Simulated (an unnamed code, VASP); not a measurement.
Te2Mo in VASP and in the unnamed code

```
Te Mo
1.0
     3.51820    0.00000    0.00000
    -1.75910    3.04685    0.00000
     0.00000    0.00000   14.39281
Te Mo
4 2
Direct
  0.33333 0.66667 0.62362
  0.66667 0.33333 0.12362
  0.33333 0.66667 0.87638
  0.66667 0.33333 0.37638
  0.33333 0.66667 0.25000
  0.66667 0.33333 0.75000
```

Change from the starting cell: z stretched by +3 %, ions relaxed.

Alike in both runs: functional PBE; k mesh 14 × 14 × 3; occupations fermi-dirac, width 0.02 eV; no spin polarisation.

The unnamed code relaxed the structure, and its values are those at the end. VASP's run is a single point on that final structure, the one shown.

```csv
,VASP,unnamed code
version,VASP 6.6.1,unnamed code
potentials or method,"VASP PAW PBE potentials, release 64 (Te, Mo_sv)","plane-wave PAW, scalar-relativistic"
plane-wave cutoff (eV),520,420
valence electrons in the cell,52,92
```

```csv
,VASP,unnamed code,unnamed code less VASP
gap on the k mesh at the Fermi level (eV),0.87,0.86,-0.004
pressure (GPa),1.6,1.6,+0.03
rms of the force components (eV/Å),0.008,0.002,-0.0059
```

With one functional, cell and mesh, what is left measures potentials, basis and numerics. VASP's potentials hold 52 valence electrons a cell and the unnamed code's 92, so a difference there can come from the potentials and not from the codes. The unnamed code's warnings: stress scf threshold loose.

Spin-orbit coupling is off throughout.

How long it took:

|  | VASP | unnamed code |
| --- | --- | --- |
| wall time | not given | 50 s |
| run on | 1 core | 1 thread |
| processor | AMD EPYC 9R45 (Zen 5) | Intel Xeon 6975P-C (Granite Rapids) |
| launch command | `mpirun -np 1 vasp_std > vasp.out` | `dft run input.yaml --threads 1 --pin off --max-ram 3072MiB --backend cpu --events-out ev --progress --plain --runs-dir out` |

Each run was timed once on a host shared with other jobs, which can slow it. The unnamed code's time covers its whole relaxation, of 4 steps. The unnamed code was a development build.
